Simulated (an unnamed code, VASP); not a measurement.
## One calculation of ZrHCl4, two programs

```
Zr H Cl
1.0
     4.89228    0.00000    0.00000
     0.00000    4.89228    0.00000
     0.00000    0.00000    6.98154
Zr H Cl
1 1 4
Direct
  0.00000 0.00000 0.00000
  0.50000 0.50000 0.50000
  0.50000 0.00000 0.76288
  0.00000 0.50000 0.23712
  0.50000 0.00000 0.23712
  0.00000 0.50000 0.76288
```

Change from the starting cell: species swapped into the Na4TeSe type (P4/mmm, No. 123).

Alike in both runs: task single point; functional PBE; k mesh 4 × 4 × 4; occupations gaussian, width 0.1 eV; no spin polarisation.

|  | VASP | unnamed code |
| --- | --- | --- |
| version | VASP 6.6.1 | unnamed code |
| potentials or method | VASP PAW PBE potentials, release 64 (Zr_sv, H, Cl) | scalar-relativistic, plane waves, PAW |
| plane-wave cutoff (eV) | 520 | 420 |
| valence electrons in the cell | 41 | 41 |

|  | VASP | unnamed code | unnamed code less VASP |
| --- | --- | --- | --- |
| gap on the k mesh at the Fermi level (eV) | none | none | - |
| pressure (GPa) | -9.7 | -9.7 | +0.06 |
| traceless stress, the component that is largest in VASP (GPa) | 2.07 | 2.06 | -0.006 |
| rms of the force components (eV/Å) | 0.496 | 0.496 | -0.0002 |

Atom by atom the forces differ by 0.000 eV/Å (rms over components). A gap of «none» marks a metal or a gap that the smearing closes.

Cost of the runs:

|  | VASP | unnamed code |
| --- | --- | --- |
| wall time | not given | 4.8 s |
| run on | 1 core | 1 thread |
| processor | Intel Xeon Platinum 8259CL (Skylake/Cascade Lake) | Arm Neoverse V2 |
| launch command | `mpirun -np 1 vasp_std > vasp.out` | `dft run input.yaml --threads 1 --pin off --max-ram 2560MiB --backend cpu --events-out ev --progress --plain --runs-dir out` |

Each time is that of a single run on a shared host, so it is rough. A time includes anything else that the run computed. The unnamed code was a development build.
